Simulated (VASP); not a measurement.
Wanted: the native input for a VASP 6.6.1 run.

```
Task                   : single point
Functional             : LDA
Potentials or basis    : VASP PAW LDA potentials, release 64 (Ge_d)
Cutoff                 : 500 eV
k mesh                 : 14 × 14 × 14
Occupations            : gaussian, width 0.1 eV
Spin                   : no spin polarisation
Dipole correction      : no
Further INCAR settings : ALGO = Normal; EDIFF = 1e-06; NBANDS = 21
```

The structure of Ge lies in POSCAR:

```
Ge
1.0
    0.0000000000      2.8107737102      2.8107737102
    2.8107737102      0.0000000000      2.8107737102
    2.8107737102      2.8107737102      0.0000000000
Ge
2
Direct
    0.0000000000      0.0000000000      0.0000000000
    0.2500000000      0.2500000000      0.2500000000
```

One way to write it, as run:

INCAR

```
ALGO = Normal ; EDIFF = 1E-6
ENCUT = 500 ; GGA = CA
GGA_COMPAT = F ; ISIF = 2
ISMEAR = 0 ; LASPH = T
LCHARG = F ; LREAL = F
LWAVE = F ; NBANDS = 21
NELM = 120 ; PREC = Accurate
SIGMA = 0.1
```

KPOINTS

```
k-points
0
Gamma
  14 14 14
```

Potentials or basis: VASP PAW LDA potentials, release 64 (Ge_d).

Launch:

```sh
$ cat potpaw_LDA.64/Ge_d/POTCAR > POTCAR
$ mpirun -np 1 vasp_std > vasp.out
```

It gave:

```yaml
Pressure: 0.2 GPa
Band_gap_on_the_k_mesh: 0.03 eV
```

Run time: 49 s on 1 thread of Intel Xeon 8481C, on a shared host, peak memory 0.19 GiB.
